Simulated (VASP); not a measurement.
# CaSe (Fm-3m) in VASP: single point with PBE

Aim: the single point of CaSe with PBE.

All numbers are computed with VASP 6.6.1; they aren't measurements. Logs are shortened: lines on timing, memory, paths and dates and some standing lists are left out, and cuts for length are marked.

### Step 1. The cell of the first run

The structure is cubic, space group Fm-3m (No. 225). The conventional cell has a = 5.957 Å, b = 5.957 Å, c = 5.957 Å, α = 90.00°, β = 90.00°, γ = 90.00°. Within 3.9 Å of Ca (site symmetry m-3m) lie 6 Se at 2.98 Å. Se (site symmetry m-3m) has 6 Ca at 2.98 Å within 3.9 Å.

### Step 2. Single point, PBE

The input, INCAR:

```
ALGO = Normal
EDIFF = 1E-6
ENCUT = 500
GGA = PE
GGA_COMPAT = False
ISIF = 2
ISMEAR = 0
LASPH = True
LCHARG = False
LREAL = False
LWAVE = False
NBANDS = 15
NELM = 120
PREC = Accurate
SIGMA = 0.02
```

The input, KPOINTS:

```
k-points
0
Gamma
  10 10 10
```

The input, POSCAR:

```
CaSe
1.0
    0.0000000000      2.9786908139      2.9786908139
    2.9786908139      0.0000000000      2.9786908139
    2.9786908139      2.9786908139      0.0000000000
Ca Se
1 1
Direct
    0.5000000000      0.5000000000      0.5000000000
    0.0000000000      0.0000000000      0.0000000000
```

Potentials or basis: VASP PAW PBE potentials, release 64 (Ca_sv, Se).

On the command line:

```bash
$ cat potpaw_PBE.64/Ca_sv/POTCAR potpaw_PBE.64/Se/POTCAR > POTCAR
$ mpirun -np 1 vasp_std > vasp.out
```

OUTCAR:

```text
EDIFF = 1E-6
   ENCUT = 500
   GGA = PE
   ISIF = 2
   ISMEAR = 0
   LASPH = True
   LREAL = False
   NELM = 120
   PREC = Accurate

 ion  position               nearest neighbor table
   1  0.500  0.500  0.500-   2 2.98   2 2.98   2 2.98   2 2.98   2 2.98   2 2.98
   2  0.000  0.000  0.000-   1 2.98   1 2.98   1 2.98   1 2.98   1 2.98   1 2.98

  LATTYP: Found a face centered cubic cell.
 ALAT       =     5.9573816278

  Lattice vectors:

 A1 = (   0.0000000000,   2.9786908139,   2.9786908139)
 A2 = (   2.9786908139,   0.0000000000,   2.9786908139)
 A3 = (   2.9786908139,   2.9786908139,   0.0000000000)

Analysis of symmetry for initial positions (statically):
=====================================================================
 Subroutine PRICEL returns:
 Original cell was already a primitive cell.

 Routine SETGRP: Setting up the symmetry group for a
 face centered cubic supercell.

 Subroutine GETGRP returns: Found 48 space group operations
 (whereof 48 operations were pure point group operations)
 out of a pool of 48 trial point group operations.

The static configuration has the point symmetry O_h .

Analysis of symmetry for dynamics (positions and initial velocities):
=====================================================================
 Subroutine PRICEL returns:
 Original cell was already a primitive cell.

 Routine SETGRP: Setting up the symmetry group for a
 face centered cubic supercell.

 Subroutine GETGRP returns: Found 48 space group operations
 (whereof 48 operations were pure point group operations)
 out of a pool of 48 trial point group operations.

The dynamic configuration has the point symmetry O_h .

 Subroutine INISYM returns: Found 48 space group operations
 (whereof 48 operations are pure point group operations),
 and found     1 'primitive' translations

----------------------------------------------------------------------------------------

                                     Primitive cell

  volume of cell :      52.8575

  direct lattice vectors                    reciprocal lattice vectors
     0.000000000  2.978690814  2.978690814    -0.167858979  0.167858979  0.167858979
     2.978690814  0.000000000  2.978690814     0.167858979 -0.167858979  0.167858979
     2.978690814  2.978690814  0.000000000     0.167858979  0.167858979 -0.167858979

  length of vectors
     4.212504947  4.212504947  4.212504947     0.290740281  0.290740281  0.290740281

  position of ions in fractional coordinates (direct lattice)
     0.500000000  0.500000000  0.500000000
     0.000000000  0.000000000  0.000000000

  ion indices of the primitive-cell ions
   primitive index   ion index
                 1           1
                 2           2

----------------------------------------------------------------------------------------

 KPOINTS: k-points

Automatic generation of k-mesh.
 Grid dimensions read from file:
 generate k-points for:   10   10   10

 Generating k-lattice:

  Cartesian coordinates                     Fractional coordinates (reciprocal lattice)
    -0.016785898  0.016785898  0.016785898     0.100000000  0.000000000  0.000000000
     0.016785898 -0.016785898  0.016785898     0.000000000  0.100000000  0.000000000
     0.016785898  0.016785898 -0.016785898     0.000000000  0.000000000  0.100000000

  Length of vectors
     0.029074028  0.029074028  0.029074028

  Shift w.r.t. Gamma in fractional coordinates (k-lattice)
     0.000000000  0.000000000  0.000000000

 Subroutine IBZKPT returns following result:
 ===========================================

 Found     47 irreducible k-points:

 Following reciprocal coordinates:
            Coordinates               Weight
  0.000000  0.000000  0.000000      1.000000
  0.100000  0.000000  0.000000      8.000000
  0.200000  0.000000  0.000000      8.000000
  0.300000  0.000000  0.000000      8.000000
  0.400000  0.000000  0.000000      8.000000
  0.500000  0.000000  0.000000      4.000000
[... 16 lines left out ...]
  0.300000  0.300000  0.000000      6.000000
  0.400000  0.300000  0.000000     24.000000
 [... further k-points ...]
   k-points           NKPTS =     47   k-points in BZ     NKDIM =     47   number of bands    NBANDS=     15
   number of dos      NEDOS =    301   number of ions     NIONS =      2
   total plane-waves  NPLWV =  32768
   dimension x,y,z NGX =    32 NGY =   32 NGZ =   32
   dimension x,y,z NGXF=    64 NGYF=   64 NGZF=   64
   ions per type =               1   1
   NGX,Y,Z   is equivalent  to a cutoff of  12.63, 12.63, 12.63 a.u.
   NGXF,Y,Z  is equivalent  to a cutoff of  25.26, 25.26, 25.26 a.u.
 SYSTEM =  unknown system
   PREC   = accura    normal or accurate (medium, high low for compatibility)
   ISTART =      0    job   : 0-new  1-cont  2-samecut
   ICHARG =      2    charge: 1-file 2-atom 10-const
   ISPIN  =      1    spin polarized calculation?
   LNONCOLLINEAR =      F non collinear calculations
   LSORBIT =      F    spin-orbit coupling
   LASPH  =      T    aspherical Exc in radial PAW
   ENCUT  =  500.0 eV  36.75 Ry    6.06 a.u.   7.68  7.68  7.68*2*pi/ulx,y,z
   NELM   =    120;   NELMIN=  2; NELMDL= -5     # of ELM steps
   EDIFF  = 0.1E-05   stopping-criterion for ELM
   LREAL  =      F    real-space projection
   EDIFFG = 0.1E-04   stopping-criterion for IOM
   NSW    =      0    number of steps for IOM
   IBRION =     -1    ionic relax: 0-MD 1-quasi-New 2-CG
   NFREE  =      0    steps in history (QN), initial steepest desc. (CG)
   ISIF   =      2    stress and relaxation
   ISYM   =      2    0-nonsym 1-usesym 2-fastsym
   POTIM  = 0.5000    time-step for ionic-motion
   TEBEG  =    0.0;   TEEND  =   0.0 temperature during run
   PSTRESS=    0.0 pullay stress
   NELECT =      16.0000    total number of electrons
   NUPDOWN=      -1.0000    fix difference up-down
   EMIN   =  10.00;   EMAX   =-10.00  energy-range for DOS
   EFERMI =   0.00;   METHOD = LEGACY
   ISMEAR =     0;   SIGMA  =   0.02  broadening in eV -4-tet -1-fermi 0-gaus
   EFERMI_NEDOS =   21; number of points for ismear=-14 and -15
   IALGO  =     38    algorithm
   IMIX   =      4    mixing-type and parameters
     AMIX     =   0.40;   BMIX     =  1.00
     AMIX_MAG =   1.60;   BMIX_MAG =  1.00
  volume/ion in A,a.u.               =      26.43       178.35
  Fermi-wavevector in a.u.,A,eV,Ry     =   1.099207  2.077200 16.439315  1.208256
  Thomas-Fermi vector in A             =   2.235597
   LORBIT       =      0    0 simple, 1 ext, 2 COOP (PROOUT), +10 PAW based schemes
   GGA     = PE    functional components
   LHFCALC =     F    Hartree Fock is set to
   AEXX    =    0.0000 exact exchange contribution
   IVDW    =     0    specifies the selected vdW correction
   LEPSILON=     F    determine dielectric tensor
   LRPA    =     F    only Hartree local field effects (RPA)
 non-spin polarized calculation
 Gauss-broadening in eV      SIGMA  =   0.02
  energy-cutoff  :      500.00
  volume of cell :       52.86
 maximum number of plane-waves:      1363
   NGX = 15   NGY = 15   NGZ = 15

 number of electron      15.9999996 magnetization

 Free energy of the ion-electron system (eV)
  ---------------------------------------------------
  ext. energy  EPLUGINS =         0.00000000
  ---------------------------------------------------
  free energy    TOTEN  =        -9.48570184 eV

  energy without entropy =       -9.48570184  energy(sigma->0) =       -9.48570184

 E-fermi :   2.3791     XC(G=0):  -9.0658

 val. band max:        2.3009949027   @ k =   0.0000   0.0000   0.0000
 cond. band min:       4.3742523918   @ k =   0.5000   0.5000   0.0000
 fundamental gap:      2.0732574890
 Fermi energy:         2.3791387969

 k-point     1 :       0.0000    0.0000    0.0000
  band No.  band energies     occupation
      1     -37.5135      2.00000
      2     -18.5035      2.00000
      3     -18.5035      2.00000
      4     -18.5035      2.00000
      5      -9.4250      2.00000
      6       2.3010      2.00000
      7       2.3010      2.00000
      8       2.3010      2.00000
      9       5.5293      0.00000
     10       6.0133      0.00000
     11       6.0133      0.00000
     12       6.0133      0.00000
     13       6.5615      0.00000
     14       6.5615      0.00000
     15      11.9850      0.00000

 k-point     2 :       0.1000    0.0000    0.0000
  band No.  band energies     occupation
      1     -37.5129      2.00000
      2     -18.5135      2.00000
      3     -18.5042      2.00000
      4     -18.5042      2.00000
      5      -9.3679      2.00000
      6       1.7795      2.00000
      7       2.1473      2.00000
      8       2.1473      2.00000
      9       5.8449      0.00000
     10       6.1494      0.00000
     11       6.1494      0.00000
     12       6.2933      0.00000
     13       6.8155      0.00000
     14       6.8155      0.00000
     15      12.1088      0.00000

 k-point     3 :       0.2000    0.0000    0.0000
  band No.  band energies     occupation
      1     -37.5114      2.00000
      2     -18.5397      2.00000
      3     -18.5060      2.00000
      4     -18.5060      2.00000
      5      -9.2137      2.00000
      6       0.8126      2.00000
      7       1.8072      2.00000
      8       1.8072      2.00000
      9       5.9377      0.00000
     10       6.4922      0.00000
     11       6.4922      0.00000
     12       7.3966      0.00000
     13       7.4895      0.00000
     14       7.4895      0.00000
     15      11.8595      0.00000
[... 343 lines left out ...]
 k-point    23 :       0.3000    0.3000    0.0000
  band No.  band energies     occupation
      1     -37.5083      2.00000
      2     -18.5582      2.00000
      3     -18.5231      2.00000
      4     -18.5231      2.00000
      5      -8.9992      2.00000
      6      -0.0002      2.00000
      7       1.5884      2.00000
      8       1.5884      2.00000
      9       4.8250      0.00000
     10       6.9438      0.00000
     11       7.0260      0.00000
     12       7.9121      0.00000
     13       7.9121      0.00000
     14       9.8975      0.00000
     15      11.0549      0.00000

 k-point    24 :       0.4000    0.3000    0.0000
  band No.  band energies     occupation
      1     -37.5071      2.00000
      2     -18.5691      2.00000
      3     -18.5288      2.00000
      4     -18.5262      2.00000
      5      -8.9169      2.00000
      6      -0.1405      2.00000
      7       1.2899      2.00000
      8       1.4526      2.00000
      9       4.8801      0.00000
     10       7.2861      0.00000
     11       7.3868      0.00000
     12       8.1067      0.00000
     13       8.1147      0.00000
     14       9.0825      0.00000
     15      11.3009      0.00000

 [... further k-points ...]

------------------------ aborting loop because EDIFF is reached ----------------------------------------

  FORCE on cell =-STRESS in cart. coord.  units (eV):
  Direction    XX          YY          ZZ          XY          YZ          ZX
  --------------------------------------------------------------------------------------
  -------------------------------------------------------------------------------------
  Total        0.0575446      0.0575446      0.0575446      0.0000000      0.0000000      0.0000000
  in kB        1.7442507      1.7442507      1.7442507      0.0000000      0.0000000      0.0000000
  external PRESSURE =       1.7442507 kB  Pullay stress =       0.0000000 kB

 VOLUME and BASIS-vectors are now :
 -----------------------------------------------------------------------------
  energy-cutoff  :      500.00
  volume of cell :       52.86
      direct lattice vectors                 reciprocal lattice vectors
     0.000000000  2.978690814  2.978690814    -0.167858979  0.167858979  0.167858979
     2.978690814  0.000000000  2.978690814     0.167858979 -0.167858979  0.167858979
     2.978690814  2.978690814  0.000000000     0.167858979  0.167858979 -0.167858979

 POSITION                                       TOTAL-FORCE (eV/Angst)
 -----------------------------------------------------------------------------------
      2.97869      2.97869      2.97869         0.000000      0.000000      0.000000
      0.00000      0.00000      0.00000        -0.000000     -0.000000     -0.000000
 -----------------------------------------------------------------------------------
    total drift:                                0.000000     -0.000000      0.000000

  FREE ENERGIE OF THE ION-ELECTRON SYSTEM (eV)
  ---------------------------------------------------
  free  energy   TOTEN  =        -9.4857018406 eV

  energy  without entropy=       -9.4857018406  energy(sigma->0) =       -9.48570184
```

It took 26 s on 1 thread of AMD EPYC 7R13 (Zen 3), shared host; peak memory 0.16 GiB.

Results:

```yaml
Free_energy: -9.4857 eV
Pressure: 0.2 GPa
Band_gap_on_the_k_mesh: 2.07 eV (least direct gap 2.99 eV)
```
